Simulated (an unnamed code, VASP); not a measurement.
## Two plane-wave programs on Be4TeSe3

```
Be Te Se
1.0
     1.88241    1.08681   12.22047
    -1.88241    1.08681   12.22047
     0.00000   -2.17362   12.22047
Be Te Se
4 1 3
Direct
  0.93290 0.93290 0.93290
  0.18582 0.18582 0.18582
  0.69154 0.69154 0.69154
  0.43845 0.43845 0.43845
  0.99981 0.99981 0.99981
  0.24717 0.24717 0.24717
  0.75249 0.75249 0.75249
  0.49980 0.49980 0.49980
```

Alike in both runs: functional PBE; k mesh 4 × 4 × 4; occupations gaussian, width 0.15 eV; no spin polarisation.

The unnamed code relaxed the structure, and its values are those at the end. VASP's run is a single point on that final structure, the one shown.

|  | VASP | unnamed code |
| --- | --- | --- |
| version | VASP 6.6.1 | unnamed code |
| potentials or method | VASP PAW PBE potentials, release 64 (Be, Te, Se) | scalar-relativistic, plane waves, PAW |
| plane-wave cutoff (eV) | 520 | 420 |
| valence electrons in the cell | 32 | 72 |

```tsv
	VASP	unnamed code	unnamed code less VASP
gap on the k mesh at the Fermi level (eV)	1.71	1.72	+0.014
least direct gap on the mesh (eV)	2.66	2.67	+0.008
pressure (GPa)	0.1	0.0	-0.17
rms of the force components (eV/Å)	0.016	0.015	-0.0006
```

VASP's potentials hold 32 valence electrons a cell and the unnamed code's 72, so a difference there can come from the potentials and not from the codes.

The k mesh is coarse, so the values compare programs but aren't converged. Neither program's run includes spin-orbit coupling.

Time and hardware:

|  | unnamed code | VASP |
| --- | --- | --- |
| wall time | 27 s | not given |
| run on | 1 thread | 1 core |
| processor | Intel Xeon Platinum 8488C (Sapphire Rapids) | AMD EPYC 7R13 (Zen 3) |
| launch command | `dft run input.yaml --threads 1 --pin off --max-ram 2560MiB --backend cpu --events-out ev --progress --plain --runs-dir out` | `mpirun -np 1 vasp_std > vasp.out` |

Each run was timed once on a host shared with other jobs, which can slow it. The unnamed code's time covers its whole relaxation, of 5 steps. The unnamed code was a development build.
